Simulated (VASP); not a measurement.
**V3Os: single point with LDA**

V3Os:

```
V Os
1.0
     0.00000    2.98561    2.98561
     2.98561    0.00000    2.98561
     2.98561    2.98561    0.00000
V Os
3 1
Cartesian
  1.4928 1.4928 1.4928
  4.4784 4.4784 4.4784
  2.9856 2.9856 2.9856
  0.0000 0.0000 0.0000
```

- Program: VASP 6.6.1
- Task: single point
- Functional: LDA
- Potentials or basis: VASP PAW LDA potentials, release 64 (V_sv, Os)
- Cutoff: 600 eV
- k mesh: 4 × 4 × 4
- Occupations: methfessel-paxton, width 0.02 eV
- Spin: collinear spin, ferromagnetic start
- Starting moments: [1.03, 1.03, 1.59, 0.19] μB
- Fixed moment: 4.3 μB
- Dipole correction: no
- Further INCAR settings: ALGO = Normal; EDIFF = 1e-06; NBANDS = 36

```
Pressure                                              : -0.6 GPa
Net moment                                            : 4.30 μB per cell
Site moments                                          : V +0.98, +1.49 (each value once); Os +0.28 μB
Valence electrons inside the program's atomic spheres : V 11.73, 11.68 (each value once); Os 7.66
```

It took 46 s on 1 thread of Intel(R) Xeon(R) Processor (Emerald Rapids), with other jobs on the host, peak memory 0.2 GiB.

Caveat: the k points lie up to 0.46 Å⁻¹ apart; the total moment is fixed, so each spin has its own Fermi level and the state may be an excited one.
